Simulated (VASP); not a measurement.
# ZnSn3 (Fm-3m) in VASP: a series of runs

Runs on ZnSn3. Level: LDA. Tasks: single point.

Everything below comes from runs of VASP 6.6.1. Logs are shortened: lines on timing, memory, paths and dates and some standing lists are left out, and cuts for length are marked.

## 1. The cell of the first run

The structure is cubic, space group Fm-3m (No. 225). The conventional cell has a = 7.401 Å, b = 7.401 Å, c = 7.401 Å, α = 90.00°, β = 90.00°, γ = 90.00°. Zn (site symmetry m-3m) has 14 Sn at 3.20 to 3.70 Å within 4.2 Å. Sn (site symmetry -43m) has 4 Zn at 3.20 Å and 10 Sn at 3.20 to 3.70 Å within 4.2 Å. Within 4.2 Å of Sn (site symmetry m-3m) lie 8 Sn at 3.20 Å and 6 Zn at 3.70 Å.

## 2. Single point, LDA

Contents of INCAR:

```
SYSTEM = ZnSn3
  PREC = Accurate
  ENCUT = 520
  EDIFF = 1E-6
  ISMEAR = 1
  SIGMA = 0.1
  LREAL = .False.
  LASPH = .True.
  NELM = 60
  ALGO = Normal
  ISIF = 2
  LWAVE = .False.
  LCHARG = .True.
  GGA = CA
  LELF = .True.
  LVHAR = .True.
  NBANDS = 35
```

Contents of KPOINTS:

```
Automatic mesh
0
Gamma
  5 5 5
  0 0 0
```

Contents of POSCAR:

```
ZnSn3
1.0
    5.2335720000      0.0000000000      0.0000000000
    2.6167860000      4.5324063045      0.0000000000
    2.6167860000      1.5108021015      4.2731936440
Zn Sn
1 3
Direct
    0.0000000000      0.0000000000      0.0000000000
    0.2500000000      0.2500000000      0.2500000000
    0.7500000000      0.7500000000      0.7500000000
    0.5000000000      0.5000000000      0.5000000000
```

Potentials or basis: VASP PAW LDA potentials, release 64 (Zn, Sn_d).

Command:

```bash
> cat potpaw_LDA.64/Zn/POTCAR potpaw_LDA.64/Sn_d/POTCAR > POTCAR
> mpirun -np 1 vasp_std > vasp.out
```

OUTCAR:

```text
SYSTEM = ZnSn3
   PREC = Accurate
   ENCUT = 520
   EDIFF = 1E-6
   ISMEAR = 1
   LREAL = .False.
   LASPH = .True.
   NELM = 60
   ISIF = 2
   GGA = CA

 ion  position               nearest neighbor table
   1  0.000  0.000  0.000-   3 3.20   2 3.20   3 3.20   2 3.20   3 3.20   3 3.20   2 3.20   2 3.20

   2  0.250  0.250  0.250-   1 3.20   4 3.20   1 3.20   4 3.20   4 3.20   1 3.20   1 3.20   4 3.20
                             3 3.70   3 3.70   3 3.70   3 3.70   3 3.70   3 3.70
   3  0.750  0.750  0.750-   4 3.20   1 3.20   4 3.20   1 3.20   4 3.20   4 3.20   1 3.20   1 3.20
                             2 3.70   2 3.70   2 3.70   2 3.70   2 3.70   2 3.70
   4  0.500  0.500  0.500-   2 3.20   3 3.20   2 3.20   3 3.20   3 3.20   2 3.20   2 3.20   3 3.20

  LATTYP: Found a face centered cubic cell.
 ALAT       =     7.4013885020

  Lattice vectors:

 A1 = (   5.2335720000,   0.0000000000,   0.0000000000)
 A2 = (   2.6167860000,   4.5324063045,   0.0000000000)
 A3 = (   2.6167860000,   1.5108021015,   4.2731936440)

Analysis of symmetry for initial positions (statically):
=====================================================================
 Subroutine PRICEL returns:
 Original cell was already a primitive cell.

 Routine SETGRP: Setting up the symmetry group for a
 face centered cubic supercell.

 Subroutine GETGRP returns: Found 48 space group operations
 (whereof 48 operations were pure point group operations)
 out of a pool of 48 trial point group operations.

The static configuration has the point symmetry O_h .

Analysis of symmetry for dynamics (positions and initial velocities):
=====================================================================
 Subroutine PRICEL returns:
 Original cell was already a primitive cell.

 Routine SETGRP: Setting up the symmetry group for a
 face centered cubic supercell.

 Subroutine GETGRP returns: Found 48 space group operations
 (whereof 48 operations were pure point group operations)
 out of a pool of 48 trial point group operations.

The dynamic configuration has the point symmetry O_h .

 Subroutine INISYM returns: Found 48 space group operations
 (whereof 48 operations are pure point group operations),
 and found     1 'primitive' translations

----------------------------------------------------------------------------------------

                                     Primitive cell

  volume of cell :     101.3630

  direct lattice vectors                    reciprocal lattice vectors
     5.233572000  0.000000000  0.000000000     0.191074089 -0.110316676 -0.078005670
     2.616786000  4.532406305  0.000000000     0.000000000  0.220633353 -0.078005670
     2.616786000  1.510802101  4.273193644     0.000000000  0.000000000  0.234017010

  length of vectors
     5.233572000  5.233572000  5.233572000     0.234017010  0.234017010  0.234017010

  position of ions in fractional coordinates (direct lattice)
     0.000000000  0.000000000  0.000000000
     0.250000000  0.250000000  0.250000000
     0.750000000  0.750000000  0.750000000
     0.500000000  0.500000000  0.500000000

  ion indices of the primitive-cell ions
   primitive index   ion index
                 1           1
                 2           2
                 3           3
                 4           4

----------------------------------------------------------------------------------------

 KPOINTS: Automatic mesh

Automatic generation of k-mesh.
 Grid dimensions read from file:
 generate k-points for:    5    5    5

 Generating k-lattice:

  Cartesian coordinates                     Fractional coordinates (reciprocal lattice)
     0.038214818 -0.022063335 -0.015601134     0.200000000  0.000000000  0.000000000
     0.000000000  0.044126671 -0.015601134     0.000000000  0.200000000  0.000000000
     0.000000000  0.000000000  0.046803402     0.000000000  0.000000000  0.200000000

  Length of vectors
     0.046803402  0.046803402  0.046803402

  Shift w.r.t. Gamma in fractional coordinates (k-lattice)
     0.000000000  0.000000000  0.000000000

 Subroutine IBZKPT returns following result:
 ===========================================

 Found     10 irreducible k-points:

 Following reciprocal coordinates:
            Coordinates               Weight
  0.000000  0.000000  0.000000      1.000000
  0.200000 -0.000000  0.000000      8.000000
  0.400000 -0.000000  0.000000      8.000000
  0.200000  0.200000  0.000000      6.000000
  0.400000  0.200000  0.000000     24.000000
 -0.400000  0.200000 -0.000000     24.000000
 -0.200000  0.200000 -0.000000     12.000000
  0.400000  0.400000  0.000000      6.000000
 -0.400000  0.400000 -0.000000     12.000000
 -0.400000  0.400000  0.200000     24.000000
   k-points           NKPTS =     10   k-points in BZ     NKDIM =     10   number of bands    NBANDS=     35
   number of dos      NEDOS =    301   number of ions     NIONS =      4
   total plane-waves  NPLWV =  64000
   dimension x,y,z NGX =    40 NGY =   40 NGZ =   40
   dimension x,y,z NGXF=    80 NGYF=   80 NGZF=   80
   ions per type =               1   3
   NGX,Y,Z   is equivalent  to a cutoff of  12.71, 12.71, 12.71 a.u.
   NGXF,Y,Z  is equivalent  to a cutoff of  25.41, 25.41, 25.41 a.u.
 SYSTEM =  ZnSn3
   PREC   = accura    normal or accurate (medium, high low for compatibility)
   ISTART =      0    job   : 0-new  1-cont  2-samecut
   ICHARG =      2    charge: 1-file 2-atom 10-const
   ISPIN  =      1    spin polarized calculation?
   LNONCOLLINEAR =      F non collinear calculations
   LSORBIT =      F    spin-orbit coupling
   LASPH  =      T    aspherical Exc in radial PAW
   ENCUT  =  520.0 eV  38.22 Ry    6.18 a.u.   9.73  9.73  9.73*2*pi/ulx,y,z
   NELM   =     60;   NELMIN=  2; NELMDL= -5     # of ELM steps
   EDIFF  = 0.1E-05   stopping-criterion for ELM
   LREAL  =      F    real-space projection
   EDIFFG = 0.1E-04   stopping-criterion for IOM
   NSW    =      0    number of steps for IOM
   IBRION =     -1    ionic relax: 0-MD 1-quasi-New 2-CG
   NFREE  =      0    steps in history (QN), initial steepest desc. (CG)
   ISIF   =      2    stress and relaxation
   ISYM   =      2    0-nonsym 1-usesym 2-fastsym
   POTIM  = 0.5000    time-step for ionic-motion
   TEBEG  =    0.0;   TEEND  =   0.0 temperature during run
   PSTRESS=    0.0 pullay stress
   NELECT =      54.0000    total number of electrons
   NUPDOWN=      -1.0000    fix difference up-down
   EMIN   =  10.00;   EMAX   =-10.00  energy-range for DOS
   EFERMI =   0.00;   METHOD = LEGACY
   ISMEAR =     1;   SIGMA  =   0.10  broadening in eV -4-tet -1-fermi 0-gaus
   EFERMI_NEDOS =   21; number of points for ismear=-14 and -15
   IALGO  =     38    algorithm
   IMIX   =      4    mixing-type and parameters
     AMIX     =   0.40;   BMIX     =  1.00
     AMIX_MAG =   1.60;   BMIX_MAG =  1.00
  volume/ion in A,a.u.               =      25.34       171.01
  Fermi-wavevector in a.u.,A,eV,Ry     =   1.327128  2.507909 23.963523  1.761269
  Thomas-Fermi vector in A             =   2.456464
   LORBIT       =      0    0 simple, 1 ext, 2 COOP (PROOUT), +10 PAW based schemes
   GGA     = CA    functional components
   LHFCALC =     F    Hartree Fock is set to
   AEXX    =    0.0000 exact exchange contribution
   IVDW    =     0    specifies the selected vdW correction
   LEPSILON=     F    determine dielectric tensor
   LRPA    =     F    only Hartree local field effects (RPA)
 non-spin polarized calculation
 Methfessel and Paxton  Order N= 1 SIGMA  =   0.10
  energy-cutoff  :      520.00
  volume of cell :      101.36
 maximum number of plane-waves:      2746
   NGX = 19   NGY = 19   NGZ = 19

 number of electron      54.0000001 magnetization

 Free energy of the ion-electron system (eV)
  ---------------------------------------------------
  ext. energy  EPLUGINS =         0.00000000
  ---------------------------------------------------
  free energy    TOTEN  =       -14.81791021 eV

  energy without entropy =      -14.81297640  energy(sigma->0) =      -14.81626560

 E-fermi :   6.6698     XC(G=0): -10.5889

 val. band max:        6.5536320908   @ k =   0.0000   0.0000   0.0000
 cond. band min:       6.6849414486   @ k =  -0.4000   0.2000  -0.0000
 fundamental gap:      0.1313093578
 Fermi energy:         6.6698289290

 k-point     1 :       0.0000    0.0000    0.0000
  band No.  band energies     occupation
      1     -14.9346      2.00000
      2     -14.9346      2.00000
      3     -14.9272      2.00000
      4     -14.9272      2.00000
      5     -14.9272      2.00000
      6     -14.8740      2.00000
[... 27 lines left out ...]
     34      11.2175      0.00000
     35      11.2175      0.00000

 k-point     2 :       0.2000   -0.0000    0.0000
  band No.  band energies     occupation
      1     -14.9386      2.00000
      2     -14.9386      2.00000
      3     -14.9350      2.00000
      4     -14.9206      2.00000
      5     -14.9206      2.00000
      6     -14.8656      2.00000
[... 27 lines left out ...]
     34      12.4937      0.00000
     35      12.4937      0.00000

 k-point     3 :       0.4000   -0.0000    0.0000
  band No.  band energies     occupation
      1     -14.9530      2.00000
      2     -14.9530      2.00000
      3     -14.9278      2.00000
      4     -14.8876      2.00000
      5     -14.8876      2.00000
      6     -14.8551      2.00000
[... 27 lines left out ...]
     34      12.1850      0.00000
     35      12.1850      0.00000
[... 191 lines left out ...]
 k-point     9 :      -0.4000    0.4000   -0.0000
  band No.  band energies     occupation
      1     -14.9615      2.00000
      2     -14.9540      2.00000
      3     -14.9199      2.00000
      4     -14.8998      2.00000
      5     -14.8770      2.00000
      6     -14.8626      2.00000
[... 27 lines left out ...]
     34      12.6812      0.00000
     35      12.8998      0.00000

 k-point    10 :      -0.4000    0.4000    0.2000
  band No.  band energies     occupation
      1     -14.9577      2.00000
      2     -14.9494      2.00000
      3     -14.9285      2.00000
      4     -14.8933      2.00000
      5     -14.8818      2.00000
      6     -14.8650      2.00000
[... 27 lines left out ...]
     34      12.9319      0.00000
     35      13.0220      0.00000

------------------------ aborting loop because EDIFF is reached ----------------------------------------

  FORCE on cell =-STRESS in cart. coord.  units (eV):
  Direction    XX          YY          ZZ          XY          YZ          ZX
  --------------------------------------------------------------------------------------
  -------------------------------------------------------------------------------------
  Total       -2.7415799     -2.7415799     -2.7415799      0.0000000      0.0000000      0.0000000
  in kB      -43.3343088    -43.3343088    -43.3343088      0.0000000      0.0000000      0.0000000
  external PRESSURE =     -43.3343088 kB  Pullay stress =       0.0000000 kB

 VOLUME and BASIS-vectors are now :
 -----------------------------------------------------------------------------
  energy-cutoff  :      520.00
  volume of cell :      101.36
      direct lattice vectors                 reciprocal lattice vectors
     5.233572000  0.000000000  0.000000000     0.191074089 -0.110316676 -0.078005670
     2.616786000  4.532406305  0.000000000     0.000000000  0.220633353 -0.078005670
     2.616786000  1.510802101  4.273193644     0.000000000  0.000000000  0.234017010

 POSITION                                       TOTAL-FORCE (eV/Angst)
 -----------------------------------------------------------------------------------
      0.00000      0.00000      0.00000        -0.000000     -0.000000     -0.000000
      2.61679      1.51080      1.06830        -0.000000     -0.000000     -0.000000
      7.85036      4.53241      3.20490         0.000000      0.000000      0.000000
      5.23357      3.02160      2.13660        -0.000000     -0.000000     -0.000000
 -----------------------------------------------------------------------------------
    total drift:                                0.000000     -0.000000     -0.000000

  FREE ENERGIE OF THE ION-ELECTRON SYSTEM (eV)
  ---------------------------------------------------
  free  energy   TOTEN  =       -14.8179102060 eV

  energy  without entropy=      -14.8129763993  energy(sigma->0) =      -14.81626560
```

Run time: 28 s. Hardware: 1 thread of AMD EPYC 7R13 (Zen 3), shared host; peak memory 0.17 GiB.

What came out:

```
Free energy            : -14.8179 eV
Pressure               : -4.3 GPa
Band gap on the k mesh : zero (bands 27 and 28 overlap by 3.35 eV)
```

Levels at points of the mesh, in eV from the Fermi level:
| k point | band 24 | band 25 | band 26 | band 27 | band 28 | band 29 | band 30 | band 31 |
| --- | --- | --- | --- | --- | --- | --- | --- | --- |
| (0.00, 0.00, 0.00) | -1.21 | -1.21 | -1.21 | -1.04 | -1.04 | -1.04 | -0.12 | 0.73 |

Caveat: the cell stands under tension; spin-orbit coupling is left out, which moves the levels of the heavy elements.

## 3. Single point, LDA

Contents of INCAR:

```
  PREC = Accurate
  ENCUT = 520
  EDIFF = 1E-6
  ISMEAR = 1
  SIGMA = 0.1
  LREAL = False
  LASPH = True
  NELM = 60
  ALGO = Normal
  ISIF = 2
  LWAVE = False
  LCHARG = False
  GGA = CA
  NBANDS = 35
```

Contents of KPOINTS:

```
regular mesh
0
Gamma
  5 5 5
```

POSCAR is that of step 2.

Potentials or basis: VASP PAW LDA potentials, release 64 (Zn, Sn_d).

Command:

```bash
> cat potpaw_LDA.64/Zn/POTCAR potpaw_LDA.64/Sn_d/POTCAR > POTCAR
> mpirun -np 1 vasp_std > vasp.out
```

OUTCAR:

```text
PREC = Accurate
   ENCUT = 520
   EDIFF = 1E-6
   ISMEAR = 1
   LREAL = False
   LASPH = True
   NELM = 60
   ISIF = 2
   GGA = CA

 ion  position               nearest neighbor table
   1  0.000  0.000  0.000-   3 3.20   2 3.20   3 3.20   2 3.20   3 3.20   3 3.20   2 3.20   2 3.20

   2  0.250  0.250  0.250-   1 3.20   4 3.20   1 3.20   4 3.20   4 3.20   1 3.20   1 3.20   4 3.20
                             3 3.70   3 3.70   3 3.70   3 3.70   3 3.70   3 3.70
   3  0.750  0.750  0.750-   4 3.20   1 3.20   4 3.20   1 3.20   4 3.20   4 3.20   1 3.20   1 3.20
[... 567 lines left out ...]
  -------------------------------------------------------------------------------------
  Total       -2.7415799     -2.7415799     -2.7415799      0.0000000      0.0000000      0.0000000
  in kB      -43.3343088    -43.3343088    -43.3343088      0.0000000      0.0000000      0.0000000
  external PRESSURE =     -43.3343088 kB  Pullay stress =       0.0000000 kB

 VOLUME and BASIS-vectors are now :
 -----------------------------------------------------------------------------
  energy-cutoff  :      520.00
  volume of cell :      101.36
      direct lattice vectors                 reciprocal lattice vectors
     5.233572000  0.000000000  0.000000000     0.191074089 -0.110316676 -0.078005670
     2.616786000  4.532406305  0.000000000     0.000000000  0.220633353 -0.078005670
     2.616786000  1.510802101  4.273193644     0.000000000  0.000000000  0.234017010

 POSITION                                       TOTAL-FORCE (eV/Angst)
 -----------------------------------------------------------------------------------
      0.00000      0.00000      0.00000        -0.000000     -0.000000     -0.000000
      2.61679      1.51080      1.06830        -0.000000     -0.000000     -0.000000
      7.85036      4.53241      3.20490         0.000000      0.000000      0.000000
      5.23357      3.02160      2.13660        -0.000000     -0.000000     -0.000000
 -----------------------------------------------------------------------------------
    total drift:                                0.000000     -0.000000     -0.000000

  FREE ENERGIE OF THE ION-ELECTRON SYSTEM (eV)
  ---------------------------------------------------
  free  energy   TOTEN  =       -14.8179102060 eV

  energy  without entropy=      -14.8129763993  energy(sigma->0) =      -14.81626560
```

OSZICAR:

```text
N       E                     dE             d eps       ncg     rms          rms(c)
DAV:   1     0.487888071812E+03    0.48789E+03   -0.27752E+04   708   0.244E+03
DAV:   2     0.518319518876E+02   -0.43606E+03   -0.42980E+03   700   0.558E+02
DAV:   3    -0.119914095995E+02   -0.63823E+02   -0.63000E+02   764   0.189E+02
DAV:   4    -0.149104072862E+02   -0.29190E+01   -0.29112E+01   761   0.432E+01
DAV:   5    -0.149942729774E+02   -0.83866E-01   -0.83853E-01   927   0.736E+00    0.288E+00
DAV:   6    -0.148411609312E+02    0.15311E+00   -0.58115E-01   878   0.113E+01    0.195E+00
DAV:   7    -0.148232472753E+02    0.17914E-01   -0.90001E-02   763   0.308E+00    0.832E-01
DAV:   8    -0.148182264287E+02    0.50208E-02   -0.89217E-03   792   0.835E-01    0.161E-01
DAV:   9    -0.148179063678E+02    0.32006E-03   -0.11069E-03   842   0.400E-01    0.337E-02
DAV:  10    -0.148179120003E+02   -0.56326E-05   -0.38919E-04   765   0.219E-01    0.228E-02
DAV:  11    -0.148179110977E+02    0.90259E-06   -0.22342E-05   987   0.447E-02    0.137E-02
DAV:  12    -0.148179102060E+02    0.89169E-06   -0.60683E-06   695   0.239E-02
   1 F= -.14817910E+02 E0= -.14816266E+02  d E =-.493381E-02
```

stdout:

```text
POSCAR found type information on POSCAR ZnSn
 POSCAR found :  2 types and       4 ions
 scaLAPACK will be used
 LDA part: xc-table for (Slater(with rela. corr.)+CA(PZ))
 , standard interpolation
 POSCAR, INCAR and KPOINTS ok, starting setup
 FFT: planning ... GRIDC
 FFT: planning ... GRID_SOFT
 FFT: planning ... GRID
 WAVECAR not read
 entering main loop
```

Run time: 27 s. Hardware: 1 thread of AMD EPYC 7R13 (Zen 3), shared host; peak memory 0.17 GiB.

Results:

```
Free energy            : -14.8179 eV
Pressure               : -4.3 GPa
Band gap on the k mesh : zero (bands 27 and 28 overlap by 3.35 eV)
```

Levels at points of the mesh, in eV from the Fermi level:
| k point | band 24 | band 25 | band 26 | band 27 | band 28 | band 29 | band 30 | band 31 |
| --- | --- | --- | --- | --- | --- | --- | --- | --- |
| (0.00, 0.00, 0.00) | -1.21 | -1.21 | -1.21 | -1.04 | -1.04 | -1.04 | -0.12 | 0.73 |

Caveat: the cell stands under tension; spin-orbit coupling is left out, which moves the levels of the heavy elements.

The gap in the log of VASP goes by the Fermi energy; the results here count the filled bands.